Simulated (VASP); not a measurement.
# MoSe2 (P6_3/mmc) in VASP: a series of runs

Runs on MoSe2. Level: PBE+D3(BJ). Tasks: relaxation of shape and atoms at fixed volume.

All numbers are computed with VASP 6.6.1; they aren't measurements. Logs are shortened: lines on timing, memory, paths and dates and some standing lists are left out, and cuts for length are marked.

### Step 1. The cell of the first run

The structure is hexagonal, space group P6_3/mmc (No. 194). Conventional cell: a = 3.309 Å, b = 3.309 Å, c = 12.858 Å, α = 90.00°, β = 90.00°, γ = 120.00°. Within 3.4 Å of Mo (site symmetry -6m2) lie 6 Se at 2.55 Å and 6 Mo at 3.31 Å. Within 3.4 Å of Se (site symmetry 3m) lie 3 Mo at 2.55 Å and 7 Se at 3.31 to 3.38 Å.

### Step 2. Relaxation of shape and atoms at fixed volume, PBE+D3(BJ) (20.32 Å³/atom)

The input, INCAR:

```
PREC = Accurate
ENCUT = 500
EDIFF = 1E-7
ISMEAR = 0
SIGMA = 0.02
LREAL = False
LASPH = True
NELM = 120
ALGO = Normal
ISIF = 4
LWAVE = False
LCHARG = False
GGA = PE
IVDW = 12
IBRION = 2
NSW = 50
EDIFFG = -0.01
GGA_COMPAT = False
NELMIN = 4
```

The input, KPOINTS:

```
Automatic mesh
0
Gamma
  12 12 2
```

The input, POSCAR:

```
MoSe2
1.0
    3.3086375080      0.0000000000      0.0000000000
   -1.6543187540      2.8653641339      0.0000000000
    0.0000000000      0.0000000000     12.8578350893
Mo Se
2 4
Direct
    0.3333333333      0.6666666667      0.2500000000
    0.6666666667      0.3333333333      0.7500000000
    0.3333333333      0.6666666667      0.6184761040
    0.6666666667      0.3333333333      0.1184761040
    0.3333333333      0.6666666667      0.8815238960
    0.6666666667      0.3333333333      0.3815238960
```

Potentials or basis: VASP PAW PBE potentials, release 64 (Mo_sv, Se).

On the command line:

```console
cat potpaw_PBE.64/Mo_sv/POTCAR potpaw_PBE.64/Se/POTCAR > POTCAR
mpirun -np 1 vasp_std > vasp.out
```

OUTCAR:

```text
PREC = Accurate
   ENCUT = 500
   EDIFF = 1E-7
   ISMEAR = 0
   LREAL = False
   LASPH = True
   NELM = 120
   ISIF = 4
   GGA = PE
   IVDW = 12
   IBRION = 2
   NSW = 50
   EDIFFG = -0.01
   NELMIN = 4
 IVDW          = 12

 ion  position               nearest neighbor table
   1  0.333  0.667  0.250-   4 2.55   6 2.55   4 2.55   6 2.55   4 2.55   6 2.55
   2  0.667  0.333  0.750-   3 2.55   5 2.55   3 2.55   5 2.55   3 2.55   5 2.55
   3  0.333  0.667  0.618-   2 2.55   2 2.55   2 2.55
   4  0.667  0.333  0.118-   1 2.55   1 2.55   1 2.55
   5  0.333  0.667  0.882-   2 2.55   2 2.55   2 2.55
   6  0.667  0.333  0.382-   1 2.55   1 2.55   1 2.55

  LATTYP: Found a hexagonal cell.
 ALAT       =     3.3086375080
 C/A-ratio  =     3.8861419718

  Lattice vectors:

 A1 = (   3.3086375080,   0.0000000000,   0.0000000000)
 A2 = (  -1.6543187540,   2.8653641339,   0.0000000000)
 A3 = (   0.0000000000,   0.0000000000,  12.8578350893)

Analysis of symmetry for initial positions (statically):
=====================================================================
 Subroutine PRICEL returns:
 Original cell was already a primitive cell.

 Routine SETGRP: Setting up the symmetry group for a
 hexagonal supercell.

 Subroutine GETGRP returns: Found 24 space group operations
 (whereof 12 operations were pure point group operations)
 out of a pool of 24 trial point group operations.

The static configuration has the point symmetry D_3d.
 The point group associated with its full space group is D_6h.

Analysis of symmetry for dynamics (positions and initial velocities):
=====================================================================
 Subroutine PRICEL returns:
 Original cell was already a primitive cell.

 Routine SETGRP: Setting up the symmetry group for a
 hexagonal supercell.

 Subroutine GETGRP returns: Found 24 space group operations
 (whereof 12 operations were pure point group operations)
 out of a pool of 24 trial point group operations.

The dynamic configuration has the point symmetry D_3d.
 The point group associated with its full space group is D_6h.

 Subroutine INISYM returns: Found 24 space group operations
 (whereof 12 operations are pure point group operations),
 and found     1 'primitive' translations

----------------------------------------------------------------------------------------

                                     Primitive cell

  volume of cell :     121.8981

  direct lattice vectors                    reciprocal lattice vectors
     3.308637508  0.000000000  0.000000000     0.302239214  0.174497892  0.000000000
    -1.654318754  2.865364134  0.000000000     0.000000000  0.348995783  0.000000000
     0.000000000  0.000000000 12.857835089     0.000000000  0.000000000  0.077773590

  length of vectors
     3.308637508  3.308637508 12.857835089     0.348995783  0.348995783  0.077773590

  position of ions in fractional coordinates (direct lattice)
     0.333333333  0.666666667  0.250000000
     0.666666667  0.333333333  0.750000000
     0.333333333  0.666666667  0.618476104
     0.666666667  0.333333333  0.118476104
     0.333333333  0.666666667  0.881523896
     0.666666667  0.333333333  0.381523896

  ion indices of the primitive-cell ions
   primitive index   ion index
                 1           1
                 2           2
                 3           3
                 4           4
                 5           5
                 6           6

----------------------------------------------------------------------------------------

 KPOINTS: Automatic mesh

Automatic generation of k-mesh.
 Grid dimensions read from file:
 generate k-points for:   12   12    2

 Generating k-lattice:

  Cartesian coordinates                     Fractional coordinates (reciprocal lattice)
     0.025186601  0.014541491  0.000000000     0.083333333  0.000000000  0.000000000
     0.000000000  0.029082982  0.000000000     0.000000000  0.083333333  0.000000000
     0.000000000  0.000000000  0.038886795     0.000000000  0.000000000  0.500000000

  Length of vectors
     0.029082982  0.029082982  0.038886795

  Shift w.r.t. Gamma in fractional coordinates (k-lattice)
     0.000000000  0.000000000  0.000000000

 Subroutine IBZKPT returns following result:
 ===========================================

 Found     38 irreducible k-points:

 Following reciprocal coordinates:
            Coordinates               Weight
  0.000000  0.000000  0.000000      1.000000
  0.083333  0.000000  0.000000      6.000000
  0.166667  0.000000  0.000000      6.000000
  0.250000  0.000000  0.000000      6.000000
  0.333333  0.000000  0.000000      6.000000
  0.416667  0.000000  0.000000      6.000000
[... 16 lines left out ...]
  0.250000  0.000000  0.500000      6.000000
  0.333333  0.000000  0.500000      6.000000
 [... further k-points ...]
   k-points           NKPTS =     38   k-points in BZ     NKDIM =     38   number of bands    NBANDS=     31
   number of dos      NEDOS =    301   number of ions     NIONS =      6
   total plane-waves  NPLWV =  55296
   dimension x,y,z NGX =    24 NGY =   24 NGZ =   96
   dimension x,y,z NGXF=    48 NGYF=   48 NGZF=  192
   ions per type =               2   4
   NGX,Y,Z   is equivalent  to a cutoff of  12.06, 12.06, 12.41 a.u.
   NGXF,Y,Z  is equivalent  to a cutoff of  24.12, 24.12, 24.82 a.u.
 SYSTEM =  unknown system
   PREC   = accura    normal or accurate (medium, high low for compatibility)
   ISTART =      0    job   : 0-new  1-cont  2-samecut
   ICHARG =      2    charge: 1-file 2-atom 10-const
   ISPIN  =      1    spin polarized calculation?
   LNONCOLLINEAR =      F non collinear calculations
   LSORBIT =      F    spin-orbit coupling
   LASPH  =      T    aspherical Exc in radial PAW
   ENCUT  =  500.0 eV  36.75 Ry    6.06 a.u.   6.03  6.03 23.44*2*pi/ulx,y,z
   NELM   =    120;   NELMIN=  4; NELMDL= -5     # of ELM steps
   EDIFF  = 0.1E-06   stopping-criterion for ELM
   LREAL  =      F    real-space projection
   EDIFFG = -.1E-01   stopping-criterion for IOM
   NSW    =     50    number of steps for IOM
   IBRION =      2    ionic relax: 0-MD 1-quasi-New 2-CG
   NFREE  =      1    steps in history (QN), initial steepest desc. (CG)
   ISIF   =      4    stress and relaxation
   ISYM   =      2    0-nonsym 1-usesym 2-fastsym
   POTIM  = 0.5000    time-step for ionic-motion
   TEBEG  =    0.0;   TEEND  =   0.0 temperature during run
   PSTRESS=    0.0 pullay stress
   NELECT =      52.0000    total number of electrons
   NUPDOWN=      -1.0000    fix difference up-down
   EMIN   =  10.00;   EMAX   =-10.00  energy-range for DOS
   EFERMI =   0.00;   METHOD = LEGACY
   ISMEAR =     0;   SIGMA  =   0.02  broadening in eV -4-tet -1-fermi 0-gaus
   EFERMI_NEDOS =   21; number of points for ismear=-14 and -15
   IALGO  =     38    algorithm
   IMIX   =      4    mixing-type and parameters
     AMIX     =   0.40;   BMIX     =  1.00
     AMIX_MAG =   1.60;   BMIX_MAG =  1.00
  volume/ion in A,a.u.               =      20.32       137.10
  Fermi-wavevector in a.u.,A,eV,Ry     =   1.232377  2.328855 20.663897  1.518754
  Thomas-Fermi vector in A             =   2.367150
   LORBIT       =      0    0 simple, 1 ext, 2 COOP (PROOUT), +10 PAW based schemes
   GGA     = PE    functional components
   LHFCALC =     F    Hartree Fock is set to
   AEXX    =    0.0000 exact exchange contribution
   IVDW    =    12    specifies the selected vdW correction
   LEPSILON=     F    determine dielectric tensor
   LRPA    =     F    only Hartree local field effects (RPA)
 conjugate gradient relaxation of ions
 non-spin polarized calculation
 Gauss-broadening in eV      SIGMA  =   0.02
  energy-cutoff  :      500.00
  volume of cell :      121.90
 maximum number of plane-waves:      3132
   NGX = 13   NGY = 13   NGZ = 47

--------------------------------------- Ionic step        1  -------------------------------------------

 number of electron      52.0000007 magnetization

 Free energy of the ion-electron system (eV)
  ---------------------------------------------------
  ext. energy  EPLUGINS =         0.00000000
  ---------------------------------------------------
  free energy    TOTEN  =       -39.85702543 eV

  energy without entropy =      -39.85702543  energy(sigma->0) =      -39.85702543

------------------------ aborting loop because EDIFF is reached ----------------------------------------

 Edisp (eV)   -2.79152

 E8    (eV) :    -1.2046

  FORCE on cell =-STRESS in cart. coord.  units (eV):
  Direction    XX          YY          ZZ          XY          YZ          ZX
  --------------------------------------------------------------------------------------
  -------------------------------------------------------------------------------------
  Total      -2.40944    -2.40944    -2.93623     0.00000     0.00000     0.00000
  in kB     -31.66865   -31.66865   -38.59252     0.00000     0.00000     0.00000
  external pressure =      -33.98 kB  Pullay stress =        0.00 kB

 VOLUME and BASIS-vectors are now :
 -----------------------------------------------------------------------------
  energy-cutoff  :      500.00
  volume of cell :      121.90
      direct lattice vectors                 reciprocal lattice vectors
     3.308637508  0.000000000  0.000000000     0.302239214  0.174497892  0.000000000
    -1.654318754  2.865364134  0.000000000     0.000000000  0.348995783  0.000000000
     0.000000000  0.000000000 12.857835089     0.000000000  0.000000000  0.077773590
[... 133 lines left out ...]
 POSITION                                       TOTAL-FORCE (eV/Angst)
 -----------------------------------------------------------------------------------
     -0.00000      1.90774      3.22289         0.000000     -0.000000      0.000000
      1.65215      0.95387      9.66868        -0.000000      0.000000      0.000000
     -0.00000      1.90774      7.99824        -0.000000     -0.000000      0.021286
      1.65215      0.95387      1.55246         0.000000      0.000000      0.021286
     -0.00000      1.90774     11.33911         0.000000      0.000000     -0.021286
      1.65215      0.95387      4.89333         0.000000      0.000000     -0.021286
 -----------------------------------------------------------------------------------
    total drift:                               -0.000000      0.000000     -0.000000

  FREE ENERGIE OF THE ION-ELECTRON SYSTEM (eV)
  ---------------------------------------------------
  free  energy   TOTEN  =       -42.6696042800 eV

  energy  without entropy=      -42.6696042800  energy(sigma->0) =      -42.66960428

--------------------------------------- Ionic step        5  -------------------------------------------

 number of electron      52.0000003 magnetization

 Free energy of the ion-electron system (eV)
  ---------------------------------------------------
  ext. energy  EPLUGINS =         0.00000000
  ---------------------------------------------------
  free energy    TOTEN  =       -39.88080498 eV

  energy without entropy =      -39.88080498  energy(sigma->0) =      -39.88080498

 E-fermi :   6.6147     XC(G=0): -10.6528

 val. band max:        6.3333427712   @ k =   0.0000   0.0000   0.0000
 cond. band min:       7.1981610749   @ k =   0.1667   0.1667   0.0000
 fundamental gap:      0.8648183037
 Fermi energy:         6.6146602227

 k-point     1 :       0.0000    0.0000    0.0000
  band No.  band energies     occupation
      1     -54.8273      2.00000
      2     -54.8273      2.00000
      3     -28.9879      2.00000
      4     -28.9879      2.00000
      5     -28.8034      2.00000
      6     -28.8034      2.00000
[... 805 lines left out ...]
     30       7.9970      0.00000
     31       9.2244      0.00000

 [... further k-points ...]

------------------------ aborting loop because EDIFF is reached ----------------------------------------

 Edisp (eV)   -2.79149

 E8    (eV) :    -1.2048

  FORCE on cell =-STRESS in cart. coord.  units (eV):
  Direction    XX          YY          ZZ          XY          YZ          ZX
  --------------------------------------------------------------------------------------
  -------------------------------------------------------------------------------------
  Total      -0.84170    -0.84170    -0.80215     0.00000     0.00000    -0.00000
  in kB     -11.06300   -11.06300   -10.54311     0.00000     0.00000    -0.00000
  external pressure =      -10.89 kB  Pullay stress =        0.00 kB

 VOLUME and BASIS-vectors are now :
 -----------------------------------------------------------------------------
  energy-cutoff  :      500.00
  volume of cell :      121.90
      direct lattice vectors                 reciprocal lattice vectors
     3.292816729  0.000000000  0.000000000     0.303691363  0.175336290  0.000000000
    -1.646408365  2.851662937  0.000000000     0.000000000  0.350672580  0.000000000
     0.000000000  0.000000000 12.981686287     0.000000000  0.000000000  0.077031595

 POSITION                                       TOTAL-FORCE (eV/Angst)
 -----------------------------------------------------------------------------------
     -0.00000      1.90111      3.24542        -0.000000     -0.000000      0.000000
      1.64641      0.95055      9.73626         0.000000     -0.000000      0.000000
     -0.00000      1.90111      8.06256         0.000000      0.000000     -0.005503
      1.64641      0.95055      1.57172        -0.000000     -0.000000     -0.005503
     -0.00000      1.90111     11.40997         0.000000     -0.000000      0.005503
      1.64641      0.95055      4.91913        -0.000000      0.000000      0.005503
 -----------------------------------------------------------------------------------
    total drift:                               -0.000000      0.000000     -0.000000

  FREE ENERGIE OF THE ION-ELECTRON SYSTEM (eV)
  ---------------------------------------------------
  free  energy   TOTEN  =       -42.6722954509 eV

  energy  without entropy=      -42.6722954509  energy(sigma->0) =      -42.67229545

 reached required accuracy - stopping structural energy minimisation
```

Run time: 7.4 min. Hardware: 1 thread of Oxide Virtual Turin-like, shared host; peak memory 0.27 GiB.

Results:

* Free energy: -42.6723 eV
* Energy gained by relaxing: 4.0 meV/atom
* Ionic steps: 5
* Pressure after relaxing: -1.1 GPa
* Largest force after relaxing: 0.006 eV/Å
* Band gap on the k mesh: 0.86 eV (least direct gap 1.44 eV)
* Dispersion energy per atom: -0.465 eV

Forces in eV/Å, atoms in the order of the input:
```
Mo   0.000  0.000  0.000
Mo   0.000  0.000  0.000
Se   0.000  0.000 -0.006
Se   0.000  0.000 -0.006
Se   0.000  0.000  0.006
Se   0.000  0.000  0.006
```

Step by step:
| step | energy change (eV) | largest force (eV/Å) | pressure (GPa) | volume (Å³) |
| --- | --- | --- | --- | --- |
| 1 | 0.0000 | 0.3910 | -3.40 | 121.90 |
| 2 | -0.0154 | 0.0370 | -1.92 | 121.90 |
| 3 | -0.0154 | 0.0425 | -1.95 | 121.90 |
| 4 | -0.0211 | 0.0213 | -1.58 | 121.90 |
| 5 | -0.0238 | 0.0055 | -1.09 | 121.90 |

Final structure:
```xyz
6
Lattice="3.2928 0.0000 0.0000 -1.6464 2.8517 0.0000 0.0000 0.0000 12.9817" Properties=species:S:1:pos:R:3 pbc="T T T"
Mo    0.0000    1.9011    3.2454
Mo    1.6464    0.9506    9.7363
Se    0.0000    1.9011    8.0626
Se    1.6464    0.9506    1.5717
Se    0.0000    1.9011   11.4100
Se    1.6464    0.9506    4.9191
```

A k mesh can miss the band edges.

(Continued in part 2 of 2.)
